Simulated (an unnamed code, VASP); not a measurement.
## Zr3O in VASP and in the unnamed code

```
Zr O
1.0
     5.41373    0.00000    0.00000
    -2.70686    4.68842    0.00000
     0.00000    0.00000    5.48573
Zr O
6 2
Direct
  0.33947 0.00000 0.00000
  0.33947 0.33947 0.50000
  0.00000 0.33947 0.00000
  0.66053 0.00000 0.50000
  0.66053 0.66053 0.00000
  0.00000 0.66053 0.50000
  0.33333 0.66667 0.25000
  0.66667 0.33333 0.75000
```

Alike in both runs: task single point; functional PBEsol; k mesh 9 × 9 × 8; occupations gaussian, width 0.15 eV; no spin polarisation.

|  | VASP | unnamed code |
| --- | --- | --- |
| version | VASP 6.6.1 | unnamed code |
| potentials or method | VASP PAW PBE potentials, release 64 (Zr_sv, O) | scalar-relativistic, plane waves, PAW |
| plane-wave cutoff (eV) | 520 | 520 |
| valence electrons in the cell | 84 | 84 |

The unnamed code gave:

- gap on the k mesh at the Fermi level (eV): none
- pressure (GPa): 0.3
- traceless stress, the component that is largest in VASP (GPa): -7.05
- rms of the force components (eV/Å): 0.020

Task: Which values does VASP return?

Result: gap on the k mesh at the Fermi level (eV): none; pressure (GPa): 0.4; traceless stress, the component that is largest in VASP (GPa): -7.03; rms of the force components (eV/Å): 0.026.

VASP's potentials were made for PBE, not for PBEsol, and the unnamed code warns of the same on its side. Atom by atom the forces differ by 0.006 eV/Å (rms over components). A gap of «none» marks a metal or a gap that the smearing closes.

How long it took:

- unnamed code: 9.6 s of wall time on 4 threads of an Intel Xeon Platinum 8375C (Ice Lake), started by `dft run input.yaml --threads 4 --pin off --max-ram 8192MiB --backend cpu --events-out ev --progress --plain --runs-dir out`.

Each time is that of a single run on a host shared with other jobs, which can slow it. A run may also have computed things that aren't shown. The unnamed code was a development build. These times show the scale of the cost.
